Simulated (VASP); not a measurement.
A run of VASP 6.6.1:

File INCAR:

```
ALGO = Normal
EDIFF = 1E-6
ENCUT = 500
GGA = PS
GGA_COMPAT = False
ISIF = 2
ISMEAR = 0
LASPH = True
LCHARG = True
LELF = True
LREAL = False
LVHAR = True
LWAVE = False
NBANDS = 16
NELM = 120
PREC = Accurate
SIGMA = 0.01
```

File KPOINTS:

```
k-points
0
Gamma
  12 12 12
```

POSCAR

```
GaAs
1.0
    0.0000000000      2.8436945554      2.8436945554
    2.8436945554      0.0000000000      2.8436945554
    2.8436945554      2.8436945554      0.0000000000
Ga As
1 1
Direct
    0.0000000000      0.0000000000      0.0000000000
    0.7500000000      0.7500000000      0.7500000000
```

Potentials or basis: VASP PAW PBE potentials, release 64 (Ga_d, As).

Launch:

```sh
$ cat potpaw_PBE.64/Ga_d/POTCAR potpaw_PBE.64/As/POTCAR > POTCAR
$ mpirun -np 1 vasp_std > vasp.out
```

Hardware: 1 thread of Intel Xeon 8259CL, on a shared host.

Q: How long does it take, and how much memory?

A: Run time: 51 s on 1 thread of Intel Xeon 8259CL, on a shared host, peak memory 0.2 GiB. Counts: scf iterations 12, k points 72.
